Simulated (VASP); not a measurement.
## ZnH20Cl2O10: single point with PBE+D3(BJ)

ZnH20Cl2O10:

```xyz
33
Lattice="7.1531 0.0000 0.0000 0.0000 7.1531 0.0000 0.0000 0.0000 7.1531" Properties=species:S:1:pos:R:3 pbc="T T T"
O     6.2316    0.3950    3.4125
O     4.6252    2.5307    3.5113
O     1.0288    5.8047    4.0968
O     7.0485    3.6725    2.5426
O     1.8780    7.2965    1.8939
O     2.5154    3.7536    4.9156
O     2.9455    0.9333   -0.6415
O     7.1907    8.7618   -1.1877
O     5.7864    5.7489    5.5034
O     2.1679    2.7810    1.6762
H     5.3746    0.5093    3.0228
H     6.1393    0.6849    4.2944
H     3.9365    2.5013    2.7473
H     5.4153    2.9333    2.9741
H     1.6276    4.9867    4.1532
H     1.3769    6.4973    3.4855
H     7.6060    3.8646    1.6902
H     7.5326    3.1533    3.2301
H     1.3434    6.9816    1.1100
H     2.6048    6.7020    2.0667
H     2.2669    3.8891    5.8488
H     3.4849    3.6602    4.7722
H     3.2100   -0.0542   -0.7585
H     2.8511    1.0341    0.3555
H     7.3941    9.3948   -0.4963
H     8.1257    8.4853   -1.2784
H     4.9383    5.9036    6.0053
H     6.3334    5.2837    6.1404
H     2.3866    3.4775    0.9634
H     1.9333    3.2014    2.5098
Zn    6.3574   -1.6504    3.2274
Cl    8.2973    4.7894    7.2810
Cl    4.6176    5.6071    1.6948
```

| Quantity | Value |
| --- | --- |
| Program | VASP 6.6.1 |
| Task | single point |
| Functional | PBE |
| Dispersion | D3(BJ) |
| Potentials or basis | VASP PAW PBE potentials, release 64 (O, H, Zn, Cl) |
| Cutoff | 520 eV |
| k mesh | 1 × 1 × 1 |
| Occupations | fermi-dirac, width 0.02 eV |
| Spin | no spin polarisation |
| Dipole correction | no |
| Further INCAR settings | LREAL = Auto; ALGO = Normal; EDIFF = 1e-06; NBANDS = 75 |

```json
{
  "Pressure": "0.5 GPa",
  "Largest force": "2.847 eV/Å",
  "Band gap on the k mesh": "3.83 eV",
  "Dispersion energy per atom": "-0.049 eV"
}
```

Forces in eV/Å, atoms in the order of the input:
```
O    1.365 -1.183 -1.933
O    0.211  0.926 -2.684
O   -0.056 -0.432 -0.090
O   -0.466  0.014  0.554
O   -1.553  0.725 -0.083
O    0.073  0.069 -1.356
O    0.493 -1.897  0.497
O    0.544 -0.284 -0.366
O   -1.825  0.328 -0.356
O    1.697 -0.530 -1.153
H   -1.321  0.700 -0.709
H    0.030  0.929  2.661
H    0.677  0.065  1.356
H   -1.361 -0.829  1.137
H    0.185  0.679  0.336
H    0.253 -0.046 -0.224
H   -0.414 -0.237  0.432
H   -0.275  0.123 -0.572
H    0.809 -0.210  0.885
H    0.993 -1.023 -0.569
H    0.092  0.137  0.350
H   -0.263 -0.360  0.098
H   -0.779  2.221  0.403
H    0.029 -0.205 -0.912
H   -0.676  0.998  0.752
H    0.252 -0.712 -0.526
H    0.940 -0.201 -0.637
H    1.007 -0.435  0.679
H   -0.525 -0.563  1.634
H    0.673  0.492  0.070
Zn  -0.277  0.233  0.368
Cl  -0.626  0.602 -0.337
Cl   0.095 -0.093  0.294
```

Stress tensor (GPa, compression positive):
```
 0.88 -1.53 -0.37
-1.53  1.61  0.26
-0.37  0.26 -0.98
```

Levels at points of the mesh, in eV from the valence-band top:
| k point | band 49 | band 50 | band 51 | band 52 | band 53 | band 54 | band 55 | band 56 | band 57 | band 58 |
| --- | --- | --- | --- | --- | --- | --- | --- | --- | --- | --- |
| (0.00, 0.00, 0.00) | -0.54 | -0.41 | -0.28 | -0.22 | 0.00 | 3.83 | 6.07 | 6.27 | 6.97 | 7.20 |

Wall time 52 s on 1 thread of Intel Xeon 8481C (shared host), peak memory 0.38 GiB.

Caveat: the k points lie up to 0.88 Å⁻¹ apart; the atoms stand as in a frame of molecular dynamics.
